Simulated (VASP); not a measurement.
# CsSnBr3 (Pm-3m) in VASP: further runs

The runs below take CsSnBr3 through single point, with PBEsol.

Program: VASP 6.6.1. These are calculated values, not measurements. Logs are shortened: lines on timing, memory, paths and dates and some standing lists are left out, and cuts for length are marked.

## (1) The cell of the first run

It takes space group Pm-3m (No. 221, cubic). The conventional cell has a = 5.898 Å, b = 5.898 Å, c = 5.898 Å, α = 90.00°, β = 90.00°, γ = 90.00°. Within 5.5 Å of Cs (site symmetry m-3m) lie 12 Br at 4.17 Å and 8 Sn at 5.11 Å. Sn (site symmetry m-3m) has 6 Br at 2.95 Å within 3.9 Å. Within 3.9 Å of Br (site symmetry 4/mmm) lie 2 Sn at 2.95 Å.

## (2) Single point, PBEsol

Input file INCAR:

```
SYSTEM = CsSnBr3
PREC = Accurate ; ENCUT = 500
EDIFF = 1E-6 ; ISMEAR = 0
SIGMA = 0.05 ; LREAL = .FALSE.
LASPH = .TRUE. ; NELM = 120
ALGO = Normal ; ISIF = 2
LWAVE = .FALSE. ; LCHARG = .TRUE.
GGA = PS ; LELF = .TRUE.
LVHAR = .TRUE. ; NBANDS = 30
GGA_COMPAT = .FALSE.
```

Input file KPOINTS:

```
regular mesh
0
G
  4 4 4
  0 0 0
```

Input file POSCAR:

```
CsSnBr3
1.0
    5.8977590380      0.0000000000      0.0000000000
    0.0000000000      5.8977590380      0.0000000000
    0.0000000000      0.0000000000      5.8977590380
Cs Sn Br
1 1 3
Direct
    0.0000000000      0.0000000000      0.0000000000
    0.5000000000      0.5000000000      0.5000000000
    0.5000000000      0.5000000000      0.0000000000
    0.5000000000      0.0000000000      0.5000000000
    0.0000000000      0.5000000000      0.5000000000
```

Potentials or basis: VASP PAW PBE potentials, release 64 (Cs_sv, Sn_d, Br).

Command:

```bash
$ cat potpaw_PBE.64/Cs_sv/POTCAR potpaw_PBE.64/Sn_d/POTCAR potpaw_PBE.64/Br/POTCAR > POTCAR
$ mpirun -np 1 vasp_std > vasp.out
```

OUTCAR:

```text
SYSTEM = CsSnBr3
   PREC = Accurate
   ENCUT = 500
   EDIFF = 1E-6
   ISMEAR = 0
   LREAL = .FALSE.
   LASPH = .TRUE.
   NELM = 120
   ISIF = 2
   GGA = PS

 ion  position               nearest neighbor table
   1  0.000  0.000  0.000-
   2  0.500  0.500  0.500-   3 2.95   4 2.95   5 2.95   3 2.95   4 2.95   5 2.95
   3  0.500  0.500  0.000-   2 2.95   2 2.95
   4  0.500  0.000  0.500-   2 2.95   2 2.95
   5  0.000  0.500  0.500-   2 2.95   2 2.95

  LATTYP: Found a simple cubic cell.
 ALAT       =     5.8977590380

  Lattice vectors:

 A1 = (   5.8977590380,   0.0000000000,   0.0000000000)
 A2 = (   0.0000000000,   5.8977590380,   0.0000000000)
 A3 = (   0.0000000000,   0.0000000000,   5.8977590380)

Analysis of symmetry for initial positions (statically):
=====================================================================
 Subroutine PRICEL returns:
 Original cell was already a primitive cell.

 Routine SETGRP: Setting up the symmetry group for a
 simple cubic supercell.

 Subroutine GETGRP returns: Found 48 space group operations
 (whereof 48 operations were pure point group operations)
 out of a pool of 48 trial point group operations.

The static configuration has the point symmetry O_h .

Analysis of symmetry for dynamics (positions and initial velocities):
=====================================================================
 Subroutine PRICEL returns:
 Original cell was already a primitive cell.

 Routine SETGRP: Setting up the symmetry group for a
 simple cubic supercell.

 Subroutine GETGRP returns: Found 48 space group operations
 (whereof 48 operations were pure point group operations)
 out of a pool of 48 trial point group operations.

The dynamic configuration has the point symmetry O_h .

 Subroutine INISYM returns: Found 48 space group operations
 (whereof 48 operations are pure point group operations),
 and found     1 'primitive' translations

----------------------------------------------------------------------------------------

                                     Primitive cell

  volume of cell :     205.1451

  direct lattice vectors                    reciprocal lattice vectors
     5.897759038  0.000000000  0.000000000     0.169555927  0.000000000  0.000000000
     0.000000000  5.897759038  0.000000000     0.000000000  0.169555927  0.000000000
     0.000000000  0.000000000  5.897759038     0.000000000  0.000000000  0.169555927

  length of vectors
     5.897759038  5.897759038  5.897759038     0.169555927  0.169555927  0.169555927

  position of ions in fractional coordinates (direct lattice)
     0.000000000  0.000000000  0.000000000
     0.500000000  0.500000000  0.500000000
     0.500000000  0.500000000  0.000000000
     0.500000000  0.000000000  0.500000000
     0.000000000  0.500000000  0.500000000

  ion indices of the primitive-cell ions
   primitive index   ion index
                 1           1
                 2           2
                 3           3
                 4           4
                 5           5

----------------------------------------------------------------------------------------

 KPOINTS: regular mesh

Automatic generation of k-mesh.
 Grid dimensions read from file:
 generate k-points for:    4    4    4

 Generating k-lattice:

  Cartesian coordinates                     Fractional coordinates (reciprocal lattice)
     0.042388982  0.000000000  0.000000000     0.250000000  0.000000000  0.000000000
     0.000000000  0.042388982  0.000000000     0.000000000  0.250000000  0.000000000
     0.000000000  0.000000000  0.042388982     0.000000000  0.000000000  0.250000000

  Length of vectors
     0.042388982  0.042388982  0.042388982

  Shift w.r.t. Gamma in fractional coordinates (k-lattice)
     0.000000000  0.000000000  0.000000000

 Subroutine IBZKPT returns following result:
 ===========================================

 Found     10 irreducible k-points:

 Following reciprocal coordinates:
            Coordinates               Weight
  0.000000  0.000000  0.000000      1.000000
  0.250000  0.000000  0.000000      6.000000
  0.500000  0.000000  0.000000      3.000000
  0.250000  0.250000  0.000000     12.000000
  0.500000  0.250000  0.000000     12.000000
  0.500000  0.500000  0.000000      3.000000
  0.250000  0.250000  0.250000      8.000000
  0.500000  0.250000  0.250000     12.000000
  0.500000  0.500000  0.250000      6.000000
  0.500000  0.500000  0.500000      1.000000
   k-points           NKPTS =     10   k-points in BZ     NKDIM =     10   number of bands    NBANDS=     30
   number of dos      NEDOS =    301   number of ions     NIONS =      5
   total plane-waves  NPLWV = 110592
   dimension x,y,z NGX =    48 NGY =   48 NGZ =   48
   dimension x,y,z NGXF=    96 NGYF=   96 NGZF=   96
   ions per type =               1   1   3
   NGX,Y,Z   is equivalent  to a cutoff of  13.53, 13.53, 13.53 a.u.
   NGXF,Y,Z  is equivalent  to a cutoff of  27.06, 27.06, 27.06 a.u.
 SYSTEM =  CsSnBr3
   PREC   = accura    normal or accurate (medium, high low for compatibility)
   ISTART =      0    job   : 0-new  1-cont  2-samecut
   ICHARG =      2    charge: 1-file 2-atom 10-const
   ISPIN  =      1    spin polarized calculation?
   LNONCOLLINEAR =      F non collinear calculations
   LSORBIT =      F    spin-orbit coupling
   LASPH  =      T    aspherical Exc in radial PAW
   ENCUT  =  500.0 eV  36.75 Ry    6.06 a.u.  10.75 10.75 10.75*2*pi/ulx,y,z
   NELM   =    120;   NELMIN=  2; NELMDL= -5     # of ELM steps
   EDIFF  = 0.1E-05   stopping-criterion for ELM
   LREAL  =      F    real-space projection
   EDIFFG = 0.1E-04   stopping-criterion for IOM
   NSW    =      0    number of steps for IOM
   IBRION =     -1    ionic relax: 0-MD 1-quasi-New 2-CG
   NFREE  =      0    steps in history (QN), initial steepest desc. (CG)
   ISIF   =      2    stress and relaxation
   ISYM   =      2    0-nonsym 1-usesym 2-fastsym
   POTIM  = 0.5000    time-step for ionic-motion
   TEBEG  =    0.0;   TEEND  =   0.0 temperature during run
   PSTRESS=    0.0 pullay stress
   NELECT =      44.0000    total number of electrons
   NUPDOWN=      -1.0000    fix difference up-down
   EMIN   =  10.00;   EMAX   =-10.00  energy-range for DOS
   EFERMI =   0.00;   METHOD = LEGACY
   ISMEAR =     0;   SIGMA  =   0.05  broadening in eV -4-tet -1-fermi 0-gaus
   EFERMI_NEDOS =   21; number of points for ismear=-14 and -15
   IALGO  =     38    algorithm
   IMIX   =      4    mixing-type and parameters
     AMIX     =   0.40;   BMIX     =  1.00
     AMIX_MAG =   1.60;   BMIX_MAG =  1.00
  volume/ion in A,a.u.               =      41.03       276.88
  Fermi-wavevector in a.u.,A,eV,Ry     =   0.979953  1.851843 13.065789  0.960308
  Thomas-Fermi vector in A             =   2.110846
   LORBIT       =      0    0 simple, 1 ext, 2 COOP (PROOUT), +10 PAW based schemes
   GGA     = PS    functional components
   LHFCALC =     F    Hartree Fock is set to
   AEXX    =    0.0000 exact exchange contribution
   IVDW    =     0    specifies the selected vdW correction
   LEPSILON=     F    determine dielectric tensor
   LRPA    =     F    only Hartree local field effects (RPA)
 non-spin polarized calculation
 Gauss-broadening in eV      SIGMA  =   0.05
  energy-cutoff  :      500.00
  volume of cell :      205.15
 maximum number of plane-waves:      5248
 NGX is ok and might be reduce to    48
   NGX = 21   NGY = 21   NGZ = 21

 number of electron      43.9999992 magnetization

 Free energy of the ion-electron system (eV)
  ---------------------------------------------------
  ext. energy  EPLUGINS =         0.00000000
  ---------------------------------------------------
  free energy    TOTEN  =       -16.70582460 eV

  energy without entropy =      -16.70582460  energy(sigma->0) =      -16.70582460

 E-fermi :   1.9104     XC(G=0):  -7.7061

 val. band max:        1.6664805193   @ k =   0.5000   0.5000   0.5000
 cond. band min:       2.2307913812   @ k =   0.5000   0.5000   0.5000
 fundamental gap:      0.5643108619
 Fermi energy:         1.9103596249

 k-point     1 :       0.0000    0.0000    0.0000
  band No.  band energies     occupation
      1     -20.3797      2.00000
      2     -20.3089      2.00000
      3     -20.3089      2.00000
      4     -20.2856      2.00000
      5     -20.2856      2.00000
      6     -20.2856      2.00000
[... 22 lines left out ...]
     29       6.4995      0.00000
     30       6.4995      0.00000

 k-point     2 :       0.2500    0.0000    0.0000
  band No.  band energies     occupation
      1     -20.3792      2.00000
      2     -20.3089      2.00000
      3     -20.3064      2.00000
      4     -20.2857      2.00000
      5     -20.2857      2.00000
      6     -20.2856      2.00000
[... 22 lines left out ...]
     29       5.9764      0.00000
     30       6.6528      0.00000

 k-point     3 :       0.5000    0.0000    0.0000
  band No.  band energies     occupation
      1     -20.3788      2.00000
      2     -20.3089      2.00000
      3     -20.3039      2.00000
      4     -20.2858      2.00000
      5     -20.2858      2.00000
      6     -20.2856      2.00000
[... 22 lines left out ...]
     29       6.4448      0.00000
     30       6.9435      0.00000

 k-point     4 :       0.2500    0.2500    0.0000
  band No.  band energies     occupation
      1     -20.3788      2.00000
      2     -20.3077      2.00000
      3     -20.3051      2.00000
      4     -20.2858      2.00000
      5     -20.2857      2.00000
      6     -20.2857      2.00000
[... 154 lines left out ...]
     29       6.7359      0.00000
     30       6.7483      0.00000

 k-point     9 :       0.5000    0.5000    0.2500
  band No.  band energies     occupation
      1     -20.3776      2.00000
      2     -20.3038      2.00000
      3     -20.3013      2.00000
      4     -20.2859      2.00000
      5     -20.2859      2.00000
      6     -20.2859      2.00000
[... 22 lines left out ...]
     29       6.4218      0.00000
     30       7.0075      0.00000

 k-point    10 :       0.5000    0.5000    0.5000
  band No.  band energies     occupation
      1     -20.3772      2.00000
      2     -20.3013      2.00000
      3     -20.3013      2.00000
      4     -20.2860      2.00000
      5     -20.2860      2.00000
      6     -20.2860      2.00000
[... 22 lines left out ...]
     29       6.1575      0.00000
     30       7.4517      0.00000

------------------------ aborting loop because EDIFF is reached ----------------------------------------

  FORCE on cell =-STRESS in cart. coord.  units (eV):
  Direction    XX          YY          ZZ          XY          YZ          ZX
  --------------------------------------------------------------------------------------
  -------------------------------------------------------------------------------------
  Total       -1.4913137     -1.4913137     -1.4913137      0.0000000      0.0000000      0.0000000
  in kB      -11.6471195    -11.6471195    -11.6471195      0.0000000      0.0000000      0.0000000
  external PRESSURE =     -11.6471195 kB  Pullay stress =       0.0000000 kB

 VOLUME and BASIS-vectors are now :
 -----------------------------------------------------------------------------
  energy-cutoff  :      500.00
  volume of cell :      205.15
      direct lattice vectors                 reciprocal lattice vectors
     5.897759038  0.000000000  0.000000000     0.169555927  0.000000000  0.000000000
     0.000000000  5.897759038  0.000000000     0.000000000  0.169555927  0.000000000
     0.000000000  0.000000000  5.897759038     0.000000000  0.000000000  0.169555927

 POSITION                                       TOTAL-FORCE (eV/Angst)
 -----------------------------------------------------------------------------------
      0.00000      0.00000      0.00000         0.000000      0.000000      0.000000
      2.94888      2.94888      2.94888         0.000000      0.000000      0.000000
      2.94888      2.94888      0.00000         0.000000      0.000000      0.000000
      2.94888      0.00000      2.94888         0.000000      0.000000      0.000000
      0.00000      2.94888      2.94888         0.000000      0.000000      0.000000
 -----------------------------------------------------------------------------------
    total drift:                                0.000000     -0.000000     -0.000000

  FREE ENERGIE OF THE ION-ELECTRON SYSTEM (eV)
  ---------------------------------------------------
  free  energy   TOTEN  =       -16.7058245991 eV

  energy  without entropy=      -16.7058245991  energy(sigma->0) =      -16.70582460
```

Run time: 53 s. Hardware: 1 thread of Intel Xeon Platinum 8375C at 2.90GHz (Ice Lake), shared host; peak memory 0.34 GiB.

What came out:

| Quantity | Value |
| --- | --- |
| Free energy | -16.7058 eV |
| Pressure | -1.2 GPa |
| Band gap on the k mesh | 0.56 eV |

Caveat: the PAW data sets were made with another functional, which shifts forces and pressure a little; spin-orbit coupling is left out, which moves the levels of the heavy elements.

## (3) Single point, PBEsol

This run uses another cell than the first one, of 41.49 Å³/atom.

Input file INCAR:

```
SYSTEM = CsSnBr3
ALGO     = Normal         ! electronic algorithm
EDIFF    = 1E-6           ! SCF threshold, eV
ENCUT    = 500            ! plane-wave cutoff, eV
GGA      = PS             ! functional
GGA_COMPAT= .FALSE.      
ISIF     = 2              ! what is computed and relaxed
ISMEAR   = 0              ! smearing method
LASPH    = .TRUE.         ! aspherical terms in the spheres
LCHARG   = .FALSE.        ! write CHGCAR
LREAL    = .FALSE.        ! projectors in reciprocal space
LWAVE    = .FALSE.        ! write WAVECAR
NBANDS   = 30             ! bands
NELM     = 120            ! most SCF steps
PREC     = Accurate       ! precision mode
SIGMA    = 0.05           ! smearing width, eV
```

Input file KPOINTS:

```
k-points
0
G
  4 4 4
  0 0 0
```

POSCAR, as its differences from that of step 2:

```diff
@@ -2,5 +2,5 @@
 1.0
-    5.8977590380      0.0000000000      0.0000000000
-    0.0000000000      5.8977590380      0.0000000000
-    0.0000000000      0.0000000000      5.8977590380
+    5.9200000000      0.0000000000      0.0000000000
+    0.0000000000      5.9200000000      0.0000000000
+    0.0000000000      0.0000000000      5.9200000000
 Cs Sn Br
```

Potentials or basis: VASP PAW PBE potentials, release 64 (Cs_sv, Sn_d, Br).

Command:

```bash
$ cat potpaw_PBE.64/Cs_sv/POTCAR potpaw_PBE.64/Sn_d/POTCAR potpaw_PBE.64/Br/POTCAR > POTCAR
$ mpirun -np 1 vasp_std > vasp.out
```

OUTCAR:

```text
SYSTEM = CsSnBr3
   EDIFF = 1E-6
   ENCUT = 500
   GGA = PS
   ISIF = 2
   ISMEAR = 0
   LASPH = .TRUE.
   LREAL = .FALSE.
   NELM = 120
   PREC = Accurate

 ion  position               nearest neighbor table
   1  0.000  0.000  0.000-
   2  0.500  0.500  0.500-   3 2.96   4 2.96   5 2.96   3 2.96   4 2.96   5 2.96
   3  0.500  0.500  0.000-   2 2.96   2 2.96
   4  0.500  0.000  0.500-   2 2.96   2 2.96
   5  0.000  0.500  0.500-   2 2.96   2 2.96

  LATTYP: Found a simple cubic cell.
[... 515 lines left out ...]
  --------------------------------------------------------------------------------------
  -------------------------------------------------------------------------------------
  Total       -1.7480308     -1.7480308     -1.7480308      0.0000000     -0.0000000      0.0000000
  in kB      -13.4987807    -13.4987807    -13.4987807      0.0000000     -0.0000000      0.0000000
  external PRESSURE =     -13.4987807 kB  Pullay stress =       0.0000000 kB

 VOLUME and BASIS-vectors are now :
 -----------------------------------------------------------------------------
  energy-cutoff  :      500.00
  volume of cell :      207.47
      direct lattice vectors                 reciprocal lattice vectors
     5.920000000  0.000000000  0.000000000     0.168918919  0.000000000  0.000000000
     0.000000000  5.920000000  0.000000000     0.000000000  0.168918919  0.000000000
     0.000000000  0.000000000  5.920000000     0.000000000  0.000000000  0.168918919

 POSITION                                       TOTAL-FORCE (eV/Angst)
 -----------------------------------------------------------------------------------
      0.00000      0.00000      0.00000         0.000000      0.000000      0.000000
      2.96000      2.96000      2.96000         0.000000      0.000000      0.000000
      2.96000      2.96000      0.00000         0.000000      0.000000      0.000000
      2.96000      0.00000      2.96000         0.000000      0.000000      0.000000
      0.00000      2.96000      2.96000         0.000000      0.000000      0.000000
 -----------------------------------------------------------------------------------
    total drift:                                0.000000     -0.000000     -0.000000

  FREE ENERGIE OF THE ION-ELECTRON SYSTEM (eV)
  ---------------------------------------------------
  free  energy   TOTEN  =       -16.6878880822 eV

  energy  without entropy=      -16.6878880821  energy(sigma->0) =      -16.68788808
```

It took 50 s on 1 thread of Intel Xeon Platinum 8375C at 2.90GHz (Ice Lake), shared host; peak memory 0.34 GiB.

What came out:

```yaml
Free_energy: -16.6879 eV
Pressure: -1.3 GPa
Band_gap_on_the_k_mesh: 0.62 eV
```

Levels at points of the mesh, in eV from the valence-band top:
```tsv
k point	band 18	band 19	band 20	band 21	band 22	band 23	band 24	band 25	band 26	band 27
(0.00, 0.00, 0.00)	-2.65	-2.65	-2.54	-2.54	-2.54	2.38	3.55	3.55	4.17	4.17
(0.50, 0.00, 0.00)	-2.82	-2.77	-2.64	-2.64	-1.81	1.56	3.81	4.32	4.32	4.42
(0.50, 0.50, 0.00)	-2.95	-2.89	-2.89	-2.19	-0.89	1.12	1.12	3.94	4.58	4.94
(0.50, 0.50, 0.50)	-2.97	-2.18	-2.18	-2.18	0.00	0.62	0.62	0.62	3.89	4.56
```

Caveat: the PAW data sets were made with another functional, which shifts forces and pressure a little; spin-orbit coupling is left out, which moves the levels of the heavy elements.
